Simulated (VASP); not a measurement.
# Ta4N5 (I4/m) in VASP: a series of runs

Runs on Ta4N5. Level: r2SCAN. Tasks: single point, relaxation of cell and atoms.

All numbers are computed with VASP 6.6.1; they aren't measurements. Logs are shortened: lines on timing, memory, paths and dates and some standing lists are left out, and cuts for length are marked.

### 1 The cell of the first run

It takes space group I4/m (No. 87, tetragonal). Conventional cell: a = 6.873 Å, b = 6.873 Å, c = 4.275 Å, α = 90.00°, β = 90.00°, γ = 90.00°. Within 2.7 Å of Ta (site symmetry m) lie 6 N at 2.07 to 2.21 Å. Within 2.7 Å of N (site symmetry 4/m) lie 4 Ta at 2.07 Å. N (site symmetry m) has 5 Ta at 2.15 to 2.21 Å and 12 N at 2.91 to 3.16 Å within 3.2 Å.

### 2 Single point, r2SCAN

POSCAR

```
Ta4N5
1.0
   -3.4362702628      3.4362702628      2.1374763015
    3.4362702628     -3.4362702628      2.1374763015
    3.4362702628      3.4362702628     -2.1374763015
Ta N
4 5
Direct
    0.7828247200      0.6054217400      0.3882464600
    0.3945782600      0.7828247200      0.1774029700
    0.6054217500      0.2171752800      0.8225970300
    0.2171752800      0.3945782500      0.6117535400
    0.5000000000      0.5000000000      0.0000000000
    0.9084665700      0.3090394800      0.2175060500
    0.6909605200      0.9084665700      0.5994270900
    0.3090394800      0.0915334300      0.4005729100
    0.0915334300      0.6909605200      0.7824939500
```

INCAR.step1

```
SYSTEM = Ta4N5
  ALGO = Normal
  EDIFF = 1E-5
  ENCUT = 770
  GGA = PE
  GGA_COMPAT = .FALSE.
  ISMEAR = 0
  LASPH = .TRUE.
  LCHARG = .FALSE.
  LREAL = .FALSE.
  LWAVE = .TRUE.
  NBANDS = 48
  NELM = 120
  PREC = Accurate
  SIGMA = 0.1
```

INCAR.step2

```
SYSTEM = Ta4N5
  ALGO = Normal
  EDIFF = 1E-6
  ENCUT = 770
  GGA_COMPAT = .FALSE.
  ISIF = 2
  ISMEAR = 0
  ISTART = 1
  LASPH = .TRUE.
  LCHARG = .TRUE.
  LELF = .TRUE.
  LMIXTAU = .TRUE.
  LREAL = .FALSE.
  LVHAR = .TRUE.
  LWAVE = .FALSE.
  METAGGA = R2SCAN
  NBANDS = 48
  NELM = 120
  PREC = Accurate
  SIGMA = 0.1
```

KPOINTS

```
k-points
0
G
  6 6 6
  0 0 0
```

Potentials or basis: VASP PAW PBE potentials, release 64 (Ta_sv_GW, N).

On the command line:

```console
$ cat potpaw_PBE.64/Ta_sv_GW/POTCAR potpaw_PBE.64/N/POTCAR > POTCAR
$ cp INCAR.step1 INCAR
$ mpirun -np 1 vasp_std > vasp.out
$ cp INCAR.step2 INCAR
$ mpirun -np 1 vasp_std > vasp.out
```

OUTCAR:

```text
SYSTEM = Ta4N5
   EDIFF = 1E-6
   ENCUT = 770
   ISIF = 2
   ISMEAR = 0
   ISTART = 1
   LASPH = .TRUE.
   LREAL = .FALSE.
   METAGGA = R2SCAN
   NELM = 120
   PREC = Accurate

 ion  position               nearest neighbor table
   1  0.783  0.605  0.388-   5 2.07   8 2.15   8 2.15   7 2.18   9 2.20   6 2.21   3 2.93   2 2.93
                             4 2.95   4 2.95   2 3.17   2 3.17   3 3.17   3 3.17
   2  0.395  0.783  0.177-   5 2.07   6 2.15   6 2.15   9 2.18   8 2.20   7 2.21   4 2.93   1 2.93
                             3 2.95   3 2.95   1 3.17   4 3.17   1 3.17   4 3.17
   3  0.605  0.217  0.823-   5 2.07   9 2.15   9 2.15   6 2.18   7 2.20   8 2.21   1 2.93   4 2.93
                             2 2.95   2 2.95   4 3.17   4 3.17   1 3.17   1 3.17
   4  0.217  0.395  0.612-   5 2.07   7 2.15   7 2.15   8 2.18   6 2.20   9 2.21   2 2.93   3 2.93
                             1 2.95   1 2.95   3 3.17   2 3.17   3 3.17   2 3.17
   5  0.500  0.500  0.000-   2 2.07   4 2.07   1 2.07   3 2.07
   6  0.908  0.309  0.218-   2 2.15   2 2.15   3 2.18   4 2.20   1 2.21
   7  0.691  0.908  0.599-   4 2.15   4 2.15   1 2.18   3 2.20   2 2.21
   8  0.309  0.092  0.401-   1 2.15   1 2.15   4 2.18   2 2.20   3 2.21
   9  0.092  0.691  0.782-   3 2.15   3 2.15   2 2.18   1 2.20   4 2.21

  LATTYP: Found a body centered tetragonal cell.
 ALAT       =     6.8725405256
 C/A-ratio  =     0.6220338152

  Lattice vectors:

 A1 = (  -3.4362702628,   3.4362702628,   2.1374763015)
 A2 = (   3.4362702628,  -3.4362702628,   2.1374763015)
 A3 = (   3.4362702628,   3.4362702628,  -2.1374763015)

Analysis of symmetry for initial positions (statically):
=====================================================================
 Subroutine PRICEL returns:
 Original cell was already a primitive cell.

 Routine SETGRP: Setting up the symmetry group for a
 body centered tetragonal supercell.

 Subroutine GETGRP returns: Found  8 space group operations
 (whereof  8 operations were pure point group operations)
 out of a pool of 16 trial point group operations.

The static configuration has the point symmetry C_4h.

Analysis of symmetry for dynamics (positions and initial velocities):
=====================================================================
 Subroutine PRICEL returns:
 Original cell was already a primitive cell.

 Routine SETGRP: Setting up the symmetry group for a
 body centered tetragonal supercell.

 Subroutine GETGRP returns: Found  8 space group operations
 (whereof  8 operations were pure point group operations)
 out of a pool of 16 trial point group operations.

The dynamic configuration has the point symmetry C_4h.

 Subroutine INISYM returns: Found  8 space group operations
 (whereof  8 operations are pure point group operations),
 and found     1 'primitive' translations

----------------------------------------------------------------------------------------

                                     Primitive cell

  volume of cell :     100.9569

  direct lattice vectors                    reciprocal lattice vectors
    -3.436270263  3.436270263  2.137476302     0.000000000  0.145506599  0.233920722
     3.436270263 -3.436270263  2.137476302     0.145506599  0.000000000  0.233920722
     3.436270263  3.436270263 -2.137476302     0.145506599  0.145506599  0.000000000

  length of vectors
     5.308927536  5.308927536  5.308927536     0.275483347  0.275483347  0.205777406

  position of ions in fractional coordinates (direct lattice)
     0.782824720  0.605421740  0.388246460
     0.394578260  0.782824720  0.177402970
     0.605421750  0.217175280  0.822597030
     0.217175280  0.394578250  0.611753540
     0.500000000  0.500000000  0.000000000
     0.908466570  0.309039480  0.217506050
     0.690960520  0.908466570  0.599427090
     0.309039480  0.091533430  0.400572910
     0.091533430  0.690960520  0.782493950

  ion indices of the primitive-cell ions
   primitive index   ion index
                 1           1
                 2           2
                 3           3
                 4           4
                 5           5
                 6           6
                 7           7
                 8           8
                 9           9

----------------------------------------------------------------------------------------

 KPOINTS: k-points

Automatic generation of k-mesh.
 Grid dimensions read from file:
 generate k-points for:    6    6    6

 Generating k-lattice:

  Cartesian coordinates                     Fractional coordinates (reciprocal lattice)
     0.000000000  0.024251100  0.038986787     0.166666667  0.000000000 -0.000000000
     0.024251100  0.000000000  0.038986787     0.000000000  0.166666667 -0.000000000
     0.024251100  0.024251100  0.000000000     0.000000000  0.000000000  0.166666667

  Length of vectors
     0.045913891  0.045913891  0.034296234

  Shift w.r.t. Gamma in fractional coordinates (k-lattice)
     0.000000000  0.000000000  0.000000000

 Subroutine IBZKPT returns following result:
 ===========================================

 Found     36 irreducible k-points:

 Following reciprocal coordinates:
            Coordinates               Weight
  0.000000  0.000000  0.000000      1.000000
  0.166667  0.000000  0.000000      8.000000
  0.333333  0.000000  0.000000      8.000000
  0.500000 -0.000000  0.000000      4.000000
  0.166667  0.166667  0.000000      8.000000
  0.333333  0.166667  0.000000      8.000000
[... 16 lines left out ...]
 -0.333333  0.333333 -0.166667      4.000000
 -0.166667  0.333333  0.166667      8.000000
 [... further k-points ...]
   k-points           NKPTS =     36   k-points in BZ     NKDIM =     36   number of bands    NBANDS=     48
   number of dos      NEDOS =    301   number of ions     NIONS =      9
   total plane-waves  NPLWV = 110592
   dimension x,y,z NGX =    48 NGY =   48 NGZ =   48
   dimension x,y,z NGXF=    96 NGYF=   96 NGZF=   96
   ions per type =               4   5
   NGX,Y,Z   is equivalent  to a cutoff of  15.03, 15.03, 15.03 a.u.
   NGXF,Y,Z  is equivalent  to a cutoff of  30.06, 30.06, 30.06 a.u.
 SYSTEM =  Ta4N5
   PREC   = accura    normal or accurate (medium, high low for compatibility)
   ISTART =      1    job   : 0-new  1-cont  2-samecut
   ICHARG =      0    charge: 1-file 2-atom 10-const
   ISPIN  =      1    spin polarized calculation?
   LNONCOLLINEAR =      F non collinear calculations
   LSORBIT =      F    spin-orbit coupling
   LASPH  =      T    aspherical Exc in radial PAW
   ENCUT  =  770.0 eV  56.59 Ry    7.52 a.u.  12.01 12.01 12.01*2*pi/ulx,y,z
   NELM   =    120;   NELMIN=  2; NELMDL=  0     # of ELM steps
   EDIFF  = 0.1E-05   stopping-criterion for ELM
   LREAL  =      F    real-space projection
   EDIFFG = 0.1E-04   stopping-criterion for IOM
   NSW    =      0    number of steps for IOM
   IBRION =     -1    ionic relax: 0-MD 1-quasi-New 2-CG
   NFREE  =      0    steps in history (QN), initial steepest desc. (CG)
   ISIF   =      2    stress and relaxation
   ISYM   =      2    0-nonsym 1-usesym 2-fastsym
   POTIM  = 0.5000    time-step for ionic-motion
   TEBEG  =    0.0;   TEEND  =   0.0 temperature during run
   PSTRESS=    0.0 pullay stress
   NELECT =      77.0000    total number of electrons
   NUPDOWN=      -1.0000    fix difference up-down
   EMIN   =  10.00;   EMAX   =-10.00  energy-range for DOS
   EFERMI =   0.00;   METHOD = LEGACY
   ISMEAR =     0;   SIGMA  =   0.10  broadening in eV -4-tet -1-fermi 0-gaus
   EFERMI_NEDOS =   21; number of points for ismear=-14 and -15
   IALGO  =     38    algorithm
   IMIX   =      4    mixing-type and parameters
     AMIX     =   0.40;   BMIX     =  1.00
     AMIX_MAG =   1.60;   BMIX_MAG =  1.00
  volume/ion in A,a.u.               =      11.22        75.70
  Fermi-wavevector in a.u.,A,eV,Ry     =   1.495753  2.826563 30.439985  2.237276
  Thomas-Fermi vector in A             =   2.607857
   LORBIT       =      0    0 simple, 1 ext, 2 COOP (PROOUT), +10 PAW based schemes
   METAGGA = R2SCAN    functional components
   LHFCALC =     F    Hartree Fock is set to
   AEXX    =    0.0000 exact exchange contribution
   IVDW    =     0    specifies the selected vdW correction
   LEPSILON=     F    determine dielectric tensor
   LRPA    =     F    only Hartree local field effects (RPA)
 non-spin polarized calculation
 Gauss-broadening in eV      SIGMA  =   0.10
  energy-cutoff  :      770.00
  volume of cell :      100.96
 maximum number of plane-waves:      4928
   NGX = 25   NGY = 25   NGZ = 25

 number of electron      76.9999999 magnetization

 Free energy of the ion-electron system (eV)
  ---------------------------------------------------
  ext. energy  EPLUGINS =         0.00000000
  ---------------------------------------------------
  free energy    TOTEN  =      -261.71467238 eV

  energy without entropy =     -261.70562936  energy(sigma->0) =     -261.71015087

 E-fermi :  11.2229     XC(G=0): -13.7907

 val. band max:       11.1961823983   @ k =   0.1667   0.1667   0.0000
 cond. band min:      11.2412648214   @ k =   0.3333   0.3333   0.0000
 fundamental gap:      0.0450824231
 Fermi energy:        11.2228692140

 k-point     1 :       0.0000    0.0000    0.0000
  band No.  band energies     occupation
      1     -60.1742      2.00000
      2     -60.1027      2.00000
      3     -60.0965      2.00000
      4     -60.0965      2.00000
      5     -26.2793      2.00000
      6     -26.2624      2.00000
[... 40 lines left out ...]
     47      13.8009      0.00000
     48      15.0028      0.00000

 k-point     2 :       0.1667    0.0000    0.0000
  band No.  band energies     occupation
      1     -60.1677      2.00000
      2     -60.1075      2.00000
      3     -60.0995      2.00000
      4     -60.0949      2.00000
      5     -26.3073      2.00000
      6     -26.2865      2.00000
[... 1114 lines left out ...]
 k-point    24 :      -0.1667    0.3333    0.1667
  band No.  band energies     occupation
      1     -60.1543      2.00000
      2     -60.1214      2.00000
      3     -60.1031      2.00000
      4     -60.0909      2.00000
      5     -26.3286      2.00000
      6     -26.2540      2.00000
[... 40 lines left out ...]
     47      14.6853      0.00000
     48      15.0146      0.00000

 [... further k-points ...]

------------------------ aborting loop because EDIFF is reached ----------------------------------------

  FORCE on cell =-STRESS in cart. coord.  units (eV):
  Direction    XX          YY          ZZ          XY          YZ          ZX
  --------------------------------------------------------------------------------------
  -------------------------------------------------------------------------------------
  Total       -1.1272185     -1.1272185     -0.1936217      0.0000015     -0.0000000      0.0000000
  in kB      -17.8888637    -17.8888637     -3.0727602      0.0000244     -0.0000000      0.0000000
  external PRESSURE =     -12.9501626 kB  Pullay stress =       0.0000000 kB

 VOLUME and BASIS-vectors are now :
 -----------------------------------------------------------------------------
  energy-cutoff  :      770.00
  volume of cell :      100.96
      direct lattice vectors                 reciprocal lattice vectors
    -3.436270263  3.436270263  2.137476302     0.000000000  0.145506599  0.233920722
     3.436270263 -3.436270263  2.137476302     0.145506599  0.000000000  0.233920722
     3.436270263  3.436270263 -2.137476302     0.145506599  0.145506599  0.000000000

 POSITION                                       TOTAL-FORCE (eV/Angst)
 -----------------------------------------------------------------------------------
      0.72452      1.94372      2.13748        -0.035713      0.068458      0.000000
      1.94372     -0.72452      2.13748         0.068458      0.035713     -0.000000
      1.49255      4.16079      0.00000        -0.068458     -0.035713      0.000000
      2.71176      1.49255     -0.00000         0.035713     -0.068458     -0.000000
      0.00000      0.00000      2.13748        -0.000000     -0.000000      0.000000
     -1.31238      2.80720      2.13748         0.051137      0.002550     -0.000000
      2.80720      1.31238      2.13748         0.002550     -0.051137      0.000000
      0.62907      2.12389     -0.00000        -0.002550      0.051137     -0.000000
      4.74865      0.62907     -0.00000        -0.051137     -0.002550      0.000000
 -----------------------------------------------------------------------------------
    total drift:                                0.000212     -0.000212     -0.000000

  FREE ENERGIE OF THE ION-ELECTRON SYSTEM (eV)
  ---------------------------------------------------
  free  energy   TOTEN  =      -261.7146723829 eV

  energy  without entropy=     -261.7056293617  energy(sigma->0) =     -261.71015087
```

Wall time 41 min (1 thread of AMD EPYC 7R43 (Zen 3), shared host); peak memory 0.48 GiB.

Results:

```
Free energy            : -261.7147 eV
Pressure               : -1.3 GPa
Largest force          : 0.077 eV/Å
Band gap on the k mesh : zero (an odd number of electrons rules out a gap without spin polarisation)
```

Forces in eV/Å, atoms in the order of the input:
```
Ta  -0.036  0.068  0.000
Ta   0.068  0.036  0.000
Ta  -0.068 -0.036  0.000
Ta   0.036 -0.068  0.000
N    0.000  0.000  0.000
N    0.051  0.003  0.000
N    0.003 -0.051  0.000
N   -0.003  0.051  0.000
N   -0.051 -0.003  0.000
```

Stress tensor (GPa, compression positive):
```
-1.79  0.00  0.00
 0.00 -1.79  0.00
 0.00  0.00 -0.31
```

Levels at points of the mesh, in eV from the Fermi level:
```tsv
k point	band 37	band 38	band 39	band 40	band 41	band 42
(0.00, 0.00, 0.00)	-1.38	-1.38	-1.02	0.63	1.18	1.21
(0.50, 0.00, 0.00)	-1.23	0.58	1.11	1.55	1.90	2.00
(0.50, 0.50, 0.00)	-2.94	-1.66	-0.63	0.56	0.79	1.68
(0.50, 0.50, 0.50)	-3.33	-2.02	-1.73	-0.40	-0.40	2.60
```

Caveat: the PAW data sets were made with another functional, which shifts forces and pressure a little; spin-orbit coupling is left out, which moves the levels of the heavy elements; an odd number of electrons without spin polarisation forces a metal; a magnetic or distorted state may lie lower.

(Continued in part 2 of 2.)

The gap in the log of VASP goes by the Fermi energy; the results here count the filled bands.